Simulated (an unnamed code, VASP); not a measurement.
**One calculation of HfTe2, two programs**

INCAR

```
ALGO = Normal ; DIPOL = 0.5 0.5 0.287
EDIFF = 1E-6 ; ENCUT = 400
GGA_COMPAT = F ; IDIPOL = 3
ISIF = 2 ; ISMEAR = -1
LASPH = T ; LCHARG = F
LDIPOL = T ; LREAL = F
LWAVE = F ; NBANDS = 18
NELM = 120 ; NELMDL = -8
PREC = Accurate ; SIGMA = 0.02
```

Contents of KPOINTS:

```
k-points
0
Gamma
  6 6 1
```

POSCAR

```
HfTe2
1.0
    4.0291920155      0.0000000000      0.0000000000
   -2.0145960078      3.4893826421      0.0000000000
    0.0000000000      0.0000000000     31.3519144792
Hf Te
1 2
Direct
    0.0000000000      0.0000000000      0.2870638093
    0.3333333333      0.6666666667      0.3420470742
    0.6666666667      0.3333333333      0.2320805445
```

Input for the unnamed code:

```yaml
crystal:
  lattice:
    - [4.0291920155, 0.0, 0.0]
    - [-2.0145960078, 3.4893826421, 0.0]
    - [0.0, 0.0, 31.3519144792]
  atoms:
    - { symbol: Hf, position: [0.0, 0.0, 0.2870638093] }
    - { symbol: Te, position: [0.3333333333, 0.6666666667, 0.3420470742] }
    - { symbol: Te, position: [0.6666666667, 0.3333333333, 0.2320805445] }
  periodic: [true, true, false]
kpoints:
  mp_grid: { grid: [6, 6, 1] }
hamiltonian:
  xc: lda
scf:
  occupations: { method: fermi_dirac, width: 0.02 }
  n_extra_bands: 4
output:
  forces: true
  stress: true
  eigenvalues: true
```

Alike in both runs: task single point; functional LDA; k mesh 6 × 6 × 1; occupations fermi-dirac, width 0.02 eV; no spin polarisation.

```csv
,VASP,unnamed code
version,VASP 6.6.1,unnamed code
potentials or method,"VASP PAW LDA potentials, release 64 (Hf_pv, Te)",plane waves
plane-wave cutoff (eV),400,420
valence electrons in the cell,22,58
```

```csv
,VASP,unnamed code,unnamed code less VASP
rms of the force components (eV/Å),0.157,0.159,+0.0029
```

LDA's correlation is that of Perdew and Zunger in VASP and of Perdew and Wang (1992) in the unnamed code. Atom by atom the forces differ by 0.003 eV/Å (rms over components). VASP's potentials hold 22 valence electrons a cell and the unnamed code's 58, so a difference there can come from the potentials and not from the codes.

Neither program's run includes spin-orbit coupling.

How long it took:

- unnamed code: 4.2 s of wall time on 4 threads (processor not recorded), started by `dft run input.yaml --threads 4 --pin off --max-ram 4608MiB --backend cpu --events-out ev --progress --plain --runs-dir out`.

Each time is that of a single run on a shared host, so it is rough. A time includes anything else that the run computed. The unnamed code was a development build.
